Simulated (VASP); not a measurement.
# Sc (Im-3m) in VASP: notebook

Sc is run at these levels: PBE; tasks: electric field gradients.

Program: VASP 6.6.1. These are calculated values, not measurements. Logs are shortened: lines on timing, memory, paths and dates and some standing lists are left out, and cuts for length are marked.

**1. The cell of the first run**

The structure is cubic, space group Im-3m (No. 229). Conventional cell: a = 3.677 Å, b = 3.677 Å, c = 3.677 Å, α = 90.00°, β = 90.00°, γ = 90.00°. Within 4.2 Å of Sc (site symmetry m-3m) lie 14 Sc at 3.18 to 3.68 Å.

**2. Electric field gradients, PBE**

Contents of INCAR:

```
SYSTEM = Sc
PREC     = Accurate       ! precision mode
ENCUT    = 400            ! plane-wave cutoff, eV
EDIFF    = 1E-8           ! SCF threshold, eV
ISMEAR   = -1             ! smearing method
SIGMA    = 0.05           ! smearing width, eV
LREAL    = .False.        ! projectors in reciprocal space
LASPH    = .True.         ! aspherical terms in the spheres
NELM     = 120            ! most SCF steps
ALGO     = Normal         ! electronic algorithm
ISIF     = 2              ! what is computed and relaxed
LWAVE    = .False.        ! write WAVECAR
LCHARG   = .False.        ! write CHGCAR
GGA      = PE             ! functional
LEFG     = .True.       
NBANDS   = 12             ! bands
GGA_COMPAT= .False.
```

Contents of KPOINTS:

```
Automatic mesh
0
Gamma
  13 13 13
  0 0 0
```

Contents of POSCAR:

```
Sc
1.0
   -1.8387250818      1.8387250818      1.8387250818
    1.8387250818     -1.8387250818      1.8387250818
    1.8387250818      1.8387250818     -1.8387250818
Sc
1
Direct
    0.0000000000      0.0000000000      0.0000000000
```

Potentials or basis: VASP PAW PBE potentials, release 64 (Sc_sv).

Launch:

```sh
$ cat potpaw_PBE.64/Sc_sv/POTCAR > POTCAR
$ mpirun -np 1 vasp_std > vasp.out
```

OUTCAR:

```text
SYSTEM = Sc
   PREC = Accurate
   ENCUT = 400
   EDIFF = 1E-8
   ISMEAR = -1
   LREAL = .False.
   LASPH = .True.
   NELM = 120
   ISIF = 2
   GGA = PE

 ion  position               nearest neighbor table
   1  0.000  0.000  0.000-

  LATTYP: Found a body centered cubic cell.
 ALAT       =     3.6774501636

  Lattice vectors:

 A1 = (  -1.8387250818,   1.8387250818,   1.8387250818)
 A2 = (   1.8387250818,  -1.8387250818,   1.8387250818)
 A3 = (   1.8387250818,   1.8387250818,  -1.8387250818)

Analysis of symmetry for initial positions (statically):
=====================================================================
 Subroutine PRICEL returns:
 Original cell was already a primitive cell.

 Routine SETGRP: Setting up the symmetry group for a
 body centered cubic supercell.

 Subroutine GETGRP returns: Found 48 space group operations
 (whereof 48 operations were pure point group operations)
 out of a pool of 48 trial point group operations.

The static configuration has the point symmetry O_h .

Analysis of symmetry for dynamics (positions and initial velocities):
=====================================================================
 Subroutine PRICEL returns:
 Original cell was already a primitive cell.

 Routine SETGRP: Setting up the symmetry group for a
 body centered cubic supercell.

 Subroutine GETGRP returns: Found 48 space group operations
 (whereof 48 operations were pure point group operations)
 out of a pool of 48 trial point group operations.

The dynamic configuration has the point symmetry O_h .

 Subroutine INISYM returns: Found 48 space group operations
 (whereof 48 operations are pure point group operations),
 and found     1 'primitive' translations

----------------------------------------------------------------------------------------

                                     Primitive cell

  volume of cell :      24.8663

  direct lattice vectors                    reciprocal lattice vectors
    -1.838725082  1.838725082  1.838725082     0.000000000  0.271927546  0.271927546
     1.838725082 -1.838725082  1.838725082     0.271927546  0.000000000  0.271927546
     1.838725082  1.838725082 -1.838725082     0.271927546  0.271927546  0.000000000

  length of vectors
     3.184765263  3.184765263  3.184765263     0.384563624  0.384563624  0.384563624

  position of ions in fractional coordinates (direct lattice)
[... 119 lines left out ...]
  ext. energy  EPLUGINS =         0.00000000
  ---------------------------------------------------
  free energy    TOTEN  =        -6.15489534 eV

  energy without entropy =       -6.13367132  energy(sigma->0) =       -6.14428333

 E-fermi :   3.7429     XC(G=0):  -9.8475

 val. band max:        3.7300280618   @ k =   0.3077   0.2308   0.0769
 cond. band min:       3.7442435470   @ k =   0.3077   0.1538   0.0769
 fundamental gap:      0.0142154853
 Fermi energy:         3.7429389841

 k-point     1 :       0.0000    0.0000    0.0000
  band No.  band energies     occupation
      1     -45.8720      2.00000
      2     -24.2878      2.00000
      3     -24.2878      2.00000
      4     -24.2878      2.00000
      5      -1.4792      2.00000
      6       5.1791      0.00000
      7       5.1791      0.00000
      8       5.1791      0.00000
      9       6.5687      0.00000
     10       6.5687      0.00000
     11      17.7890      0.00000
     12      17.7890      0.00000
[... 331 lines left out ...]
 k-point    24 :       0.2308    0.0769    0.0769
  band No.  band energies     occupation
      1     -45.8284      2.00000
      2     -24.5581      2.00000
      3     -24.3698      2.00000
      4     -24.3075      2.00000
      5       0.9447      2.00000
      6       4.1323      0.00083
      7       4.2085      0.00018
      8       6.4891      0.00000
      9       6.7233      0.00000
     10       7.1561      0.00000
     11      13.3045      0.00000
     12      14.9254      0.00000

 [... further k-points ...]
[... 5 lines left out ...]
  --------------------------------------------------------------------------------------
  -------------------------------------------------------------------------------------
  Total       -0.0050778     -0.0050778     -0.0050778      0.0000000      0.0000000     -0.0000000
  in kB       -0.3271702     -0.3271702     -0.3271702      0.0000000      0.0000000     -0.0000000
  external PRESSURE =      -0.3271702 kB  Pullay stress =       0.0000000 kB

 VOLUME and BASIS-vectors are now :
 -----------------------------------------------------------------------------
  energy-cutoff  :      400.00
  volume of cell :       24.87
      direct lattice vectors                 reciprocal lattice vectors
    -1.838725082  1.838725082  1.838725082     0.000000000  0.271927546  0.271927546
     1.838725082 -1.838725082  1.838725082     0.271927546  0.000000000  0.271927546
     1.838725082  1.838725082 -1.838725082     0.271927546  0.271927546  0.000000000

 POSITION                                       TOTAL-FORCE (eV/Angst)
 -----------------------------------------------------------------------------------
      0.00000      0.00000      0.00000         0.000000      0.000000      0.000000
 -----------------------------------------------------------------------------------
    total drift:                                0.000000      0.000000      0.000000

  FREE ENERGIE OF THE ION-ELECTRON SYSTEM (eV)
  ---------------------------------------------------
  free  energy   TOTEN  =        -6.1548953422 eV

  energy  without entropy=       -6.1336713236  energy(sigma->0) =       -6.14428333

 Electric field gradients (V/A^2)
---------------------------------------------------------------------
 ion       V_xx      V_yy      V_zz      V_xy      V_xz      V_yz
---------------------------------------------------------------------
   1       0.000     0.000     0.000    -0.001    -0.001    -0.001
---------------------------------------------------------------------

 Electric field gradients after diagonalization (V/A^2)
 (convention: |V_zz| > |V_xx| > |V_yy|)
----------------------------------------------------------------------
 ion       V_xx      V_yy      V_zz     asymmetry (V_yy - V_xx)/ V_zz
----------------------------------------------------------------------
   1       0.001     0.001    -0.002       0.000
----------------------------------------------------------------------

           NMR quadrupolar parameters

 Cq : quadrupolar parameter    Cq=e*Q*V_zz/h
 eta: asymmetry parameters     (V_yy - V_xx)/ V_zz
 Q  : nuclear electric quadrupole moment in mb (millibarn)
----------------------------------------------------------------------
 ion       Cq(MHz)       eta       Q (mb)
----------------------------------------------------------------------
   1      -0.000       0.000       1.000
----------------------------------------------------------------------
```

It used 7.3 s of CPU time on 1 thread of Intel(R) Xeon(R) 6975P-C (Granite Rapids) (shared host).

What came out:

| Property | Result |
| --- | --- |
| Free energy | -6.1549 eV |
| Pressure | 0.0 GPa |

Caveat: without QUAD_EFG the Cq values of the log hold for a quadrupole moment of 1 mb, not for the nuclei.

**3. Electric field gradients, PBE**

Contents of INCAR:

```
ALGO = Normal
EDIFF = 1E-8
ENCUT = 400
GGA = PE
GGA_COMPAT = False
ISIF = 2
ISMEAR = -1
LASPH = True
LCHARG = False
LEFG = True
LREAL = False
LWAVE = False
NBANDS = 12
NELM = 120
PREC = Accurate
SIGMA = 0.05
```

Contents of KPOINTS:

```
k-points
0
Gamma
  13 13 13
```

POSCAR is that of step 2.

Potentials or basis: VASP PAW PBE potentials, release 64 (Sc_sv).

Launch:

```sh
$ cat potpaw_PBE.64/Sc_sv/POTCAR > POTCAR
$ mpirun -np 1 vasp_std > vasp.out
```

OUTCAR:

```text
EDIFF = 1E-8
   ENCUT = 400
   GGA = PE
   ISIF = 2
   ISMEAR = -1
   LASPH = True
   LREAL = False
   NELM = 120
   PREC = Accurate

 ion  position               nearest neighbor table
   1  0.000  0.000  0.000-

  LATTYP: Found a body centered cubic cell.
 ALAT       =     3.6774501636

  Lattice vectors:

 A1 = (  -1.8387250818,   1.8387250818,   1.8387250818)
 A2 = (   1.8387250818,  -1.8387250818,   1.8387250818)
 A3 = (   1.8387250818,   1.8387250818,  -1.8387250818)

Analysis of symmetry for initial positions (statically):
=====================================================================
 Subroutine PRICEL returns:
 Original cell was already a primitive cell.

 Routine SETGRP: Setting up the symmetry group for a
 body centered cubic supercell.

 Subroutine GETGRP returns: Found 48 space group operations
 (whereof 48 operations were pure point group operations)
 out of a pool of 48 trial point group operations.

The static configuration has the point symmetry O_h .

Analysis of symmetry for dynamics (positions and initial velocities):
=====================================================================
 Subroutine PRICEL returns:
 Original cell was already a primitive cell.

 Routine SETGRP: Setting up the symmetry group for a
 body centered cubic supercell.

 Subroutine GETGRP returns: Found 48 space group operations
 (whereof 48 operations were pure point group operations)
 out of a pool of 48 trial point group operations.

The dynamic configuration has the point symmetry O_h .

 Subroutine INISYM returns: Found 48 space group operations
 (whereof 48 operations are pure point group operations),
[... 152 lines left out ...]
      2     -24.2878      2.00000
      3     -24.2878      2.00000
      4     -24.2878      2.00000
      5      -1.4792      2.00000
      6       5.1791      0.00000
      7       5.1791      0.00000
      8       5.1791      0.00000
      9       6.5687      0.00000
     10       6.5687      0.00000
     11      17.7890      0.00000
     12      17.7890      0.00000
[... 331 lines left out ...]
 k-point    24 :       0.2308    0.0769    0.0769
  band No.  band energies     occupation
      1     -45.8284      2.00000
      2     -24.5581      2.00000
      3     -24.3698      2.00000
      4     -24.3075      2.00000
      5       0.9447      2.00000
      6       4.1323      0.00083
      7       4.2085      0.00018
      8       6.4891      0.00000
      9       6.7233      0.00000
     10       7.1561      0.00000
     11      13.3045      0.00000
     12      14.9254      0.00000

 [... further k-points ...]
[... 5 lines left out ...]
  --------------------------------------------------------------------------------------
  -------------------------------------------------------------------------------------
  Total       -0.0050778     -0.0050778     -0.0050778      0.0000000      0.0000000     -0.0000000
  in kB       -0.3271702     -0.3271702     -0.3271702      0.0000000      0.0000000     -0.0000000
  external PRESSURE =      -0.3271702 kB  Pullay stress =       0.0000000 kB

 VOLUME and BASIS-vectors are now :
 -----------------------------------------------------------------------------
  energy-cutoff  :      400.00
  volume of cell :       24.87
      direct lattice vectors                 reciprocal lattice vectors
    -1.838725082  1.838725082  1.838725082     0.000000000  0.271927546  0.271927546
     1.838725082 -1.838725082  1.838725082     0.271927546  0.000000000  0.271927546
     1.838725082  1.838725082 -1.838725082     0.271927546  0.271927546  0.000000000

 POSITION                                       TOTAL-FORCE (eV/Angst)
 -----------------------------------------------------------------------------------
      0.00000      0.00000      0.00000         0.000000      0.000000      0.000000
 -----------------------------------------------------------------------------------
    total drift:                                0.000000      0.000000      0.000000

  FREE ENERGIE OF THE ION-ELECTRON SYSTEM (eV)
  ---------------------------------------------------
  free  energy   TOTEN  =        -6.1548953422 eV

  energy  without entropy=       -6.1336713236  energy(sigma->0) =       -6.14428333

 Electric field gradients (V/A^2)
---------------------------------------------------------------------
 ion       V_xx      V_yy      V_zz      V_xy      V_xz      V_yz
---------------------------------------------------------------------
   1       0.000     0.000     0.000    -0.001    -0.001    -0.001
---------------------------------------------------------------------

 Electric field gradients after diagonalization (V/A^2)
 (convention: |V_zz| > |V_xx| > |V_yy|)
----------------------------------------------------------------------
 ion       V_xx      V_yy      V_zz     asymmetry (V_yy - V_xx)/ V_zz
----------------------------------------------------------------------
   1       0.001     0.001    -0.002       0.000
----------------------------------------------------------------------

           NMR quadrupolar parameters

 Cq : quadrupolar parameter    Cq=e*Q*V_zz/h
 eta: asymmetry parameters     (V_yy - V_xx)/ V_zz
 Q  : nuclear electric quadrupole moment in mb (millibarn)
----------------------------------------------------------------------
 ion       Cq(MHz)       eta       Q (mb)
----------------------------------------------------------------------
   1      -0.000       0.000       1.000
----------------------------------------------------------------------
```

Wall time 12 s (1 thread of Intel Xeon 6975P-C (Granite Rapids), shared host); peak memory 0.14 GiB.

What came out:

```
Free energy : -6.1549 eV
Pressure    : 0.0 GPa
```

Caveat: without QUAD_EFG the Cq values of the log hold for a quadrupole moment of 1 mb, not for the nuclei.

**4. Electric field gradients, PBE (volume scaled by 0.98)**

Contents of INCAR:

```
PREC = Accurate
ENCUT = 400
EDIFF = 1E-8
ISMEAR = -1
SIGMA = 0.05
LREAL = False
LASPH = True
NELM = 120
ALGO = Normal
ISIF = 2
LWAVE = False
LCHARG = False
GGA = PE
LEFG = True
NBANDS = 12
GGA_COMPAT = False
```

Contents of KPOINTS:

```
regular mesh
0
Gamma
  13 13 13
```

Contents of POSCAR:

```
Sc
1.0
   -1.8263842731      1.8263842731      1.8263842731
    1.8263842731     -1.8263842731      1.8263842731
    1.8263842731      1.8263842731     -1.8263842731
Sc
1
Direct
    0.0000000000      0.0000000000      0.0000000000
```

Potentials or basis: VASP PAW PBE potentials, release 64 (Sc_sv).

Launch:

```sh
$ cat potpaw_PBE.64/Sc_sv/POTCAR > POTCAR
$ mpirun -np 1 vasp_std > vasp.out
```

OUTCAR:

```text
PREC = Accurate
   ENCUT = 400
   EDIFF = 1E-8
   ISMEAR = -1
   LREAL = False
   LASPH = True
   NELM = 120
   ISIF = 2
   GGA = PE

 ion  position               nearest neighbor table
   1  0.000  0.000  0.000-

  LATTYP: Found a body centered cubic cell.
 ALAT       =     3.6527685462

  Lattice vectors:

 A1 = (  -1.8263842731,   1.8263842731,   1.8263842731)
 A2 = (   1.8263842731,  -1.8263842731,   1.8263842731)
 A3 = (   1.8263842731,   1.8263842731,  -1.8263842731)

Analysis of symmetry for initial positions (statically):
=====================================================================
 Subroutine PRICEL returns:
 Original cell was already a primitive cell.

 Routine SETGRP: Setting up the symmetry group for a
 body centered cubic supercell.

 Subroutine GETGRP returns: Found 48 space group operations
[... 540 lines left out ...]
  external PRESSURE =      10.8558973 kB  Pullay stress =       0.0000000 kB

 VOLUME and BASIS-vectors are now :
 -----------------------------------------------------------------------------
  energy-cutoff  :      400.00
  volume of cell :       24.37
      direct lattice vectors                 reciprocal lattice vectors
    -1.826384273  1.826384273  1.826384273     0.000000000  0.273764950  0.273764950
     1.826384273 -1.826384273  1.826384273     0.273764950  0.000000000  0.273764950
     1.826384273  1.826384273 -1.826384273     0.273764950  0.273764950  0.000000000

 POSITION                                       TOTAL-FORCE (eV/Angst)
 -----------------------------------------------------------------------------------
      0.00000      0.00000      0.00000        -0.000000     -0.000000     -0.000000
 -----------------------------------------------------------------------------------
    total drift:                                0.000000      0.000000      0.000000

  FREE ENERGIE OF THE ION-ELECTRON SYSTEM (eV)
  ---------------------------------------------------
  free  energy   TOTEN  =        -6.1528816236 eV

  energy  without entropy=       -6.1320711847  energy(sigma->0) =       -6.14247640

 Electric field gradients (V/A^2)
---------------------------------------------------------------------
 ion       V_xx      V_yy      V_zz      V_xy      V_xz      V_yz
---------------------------------------------------------------------
   1       0.000    -0.000    -0.000    -0.001    -0.001    -0.001
---------------------------------------------------------------------

 Electric field gradients after diagonalization (V/A^2)
 (convention: |V_zz| > |V_xx| > |V_yy|)
----------------------------------------------------------------------
 ion       V_xx      V_yy      V_zz     asymmetry (V_yy - V_xx)/ V_zz
----------------------------------------------------------------------
   1       0.001     0.001    -0.001       0.000
----------------------------------------------------------------------

           NMR quadrupolar parameters

 Cq : quadrupolar parameter    Cq=e*Q*V_zz/h
 eta: asymmetry parameters     (V_yy - V_xx)/ V_zz
 Q  : nuclear electric quadrupole moment in mb (millibarn)
----------------------------------------------------------------------
 ion       Cq(MHz)       eta       Q (mb)
----------------------------------------------------------------------
   1      -0.000       0.000       1.000
----------------------------------------------------------------------
```

stdout:

```text
POSCAR found type information on POSCAR Sc
 POSCAR found :  1 types and       1 ions
 scaLAPACK will be used
 LDA part: xc-table for (Slater+PW92), standard interpolation
 POSCAR, INCAR and KPOINTS ok, starting setup
 FFT: planning ... GRIDC
 FFT: planning ... GRID_SOFT
 FFT: planning ... GRID
 WAVECAR not read
 entering main loop
ion   1
```

It used 6.9 s of CPU time on 1 thread of Intel(R) Xeon(R) 6975P-C (Granite Rapids) (shared host).

Results:

| Item | Value |
| --- | --- |
| Free energy | -6.1529 eV |
| Pressure | 1.1 GPa |

Caveat: without QUAD_EFG the Cq values of the log hold for a quadrupole moment of 1 mb, not for the nuclei.

(Continued in part 2 of 2.)
